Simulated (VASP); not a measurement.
Wanted: the native input for a VASP 6.6.1 run.

| Item | Value |
| --- | --- |
| Task | single point |
| Functional | PBE |
| Potentials or basis | VASP PAW PBE potentials, release 64 (Hf_pv, O) |
| Cutoff | 520 eV |
| k mesh | 5 × 5 × 5 |
| Occupations | fermi-dirac, width 0.05 eV |
| Spin | no spin polarisation |
| Dipole correction | no |
| Further INCAR settings | ALGO = Normal; EDIFF = 1e-06; NBANDS = 56 |

The structure of HfO2 lies in POSCAR:

```
HfO2
1.0
    5.0488293586      0.0000000000      0.0000000000
    0.0000000000      5.1156143815      0.0000000000
   -0.8470580823      0.0000000000      5.1434008384
Hf O
4 8
Direct
    0.2755000000      0.4603000000      0.7080000000
    0.7245000000      0.9603000000      0.7920000000
    0.7245000000      0.5397000000      0.2920000000
    0.2755000000      0.0397000000      0.2080000000
    0.0742000000      0.1684000000      0.8467000000
    0.9258000000      0.6684000000      0.6533000000
    0.9258000000      0.8316000000      0.1533000000
    0.0742000000      0.3316000000      0.3467000000
    0.4487000000      0.7419000000      0.9801000000
    0.5513000000      0.2419000000      0.5199000000
    0.5513000000      0.2581000000      0.0199000000
    0.4487000000      0.7581000000      0.4801000000
```

These files were run (other wordings do the same):

INCAR

```
SYSTEM = HfO2
ALGO     = Normal         ! electronic algorithm
EDIFF    = 1E-6           ! SCF threshold, eV
ENCUT    = 520            ! plane-wave cutoff, eV
GGA      = PE             ! functional
ISIF     = 2              ! what is computed and relaxed
ISMEAR   = -1             ! smearing method
LASPH    = .TRUE.         ! aspherical terms in the spheres
LCHARG   = .TRUE.         ! write CHGCAR
LELF     = .TRUE.         ! ELF
LREAL    = .FALSE.        ! projectors in reciprocal space
LVHAR    = .TRUE.       
LWAVE    = .FALSE.        ! write WAVECAR
NBANDS   = 56             ! bands
NELM     = 60             ! most SCF steps
PREC     = Accurate       ! precision mode
SIGMA    = 0.05           ! smearing width, eV
```

KPOINTS

```
k-points
0
G
  5 5 5
  0 0 0
```

Potentials or basis: VASP PAW PBE potentials, release 64 (Hf_pv, O).

Run with:

```console
$ cat potpaw_PBE.64/Hf_pv/POTCAR potpaw_PBE.64/O/POTCAR > POTCAR
$ mpirun -np 1 vasp_std > vasp.out
```

It gave:

```
Pressure               : 13.8 GPa
Largest force          : 0.586 eV/Å
Band gap on the k mesh : 4.31 eV (least direct gap 4.36 eV)
```

Caveat: the cell stands under pressure; spin-orbit coupling is left out, which moves the levels of the heavy elements.

It took 4.8 min on 1 thread of Intel(R) Xeon(R) Platinum 8259CL CPU @ 2.50GHz (Skylake/Cascade Lake) (shared host), peak memory 0.37 GiB.
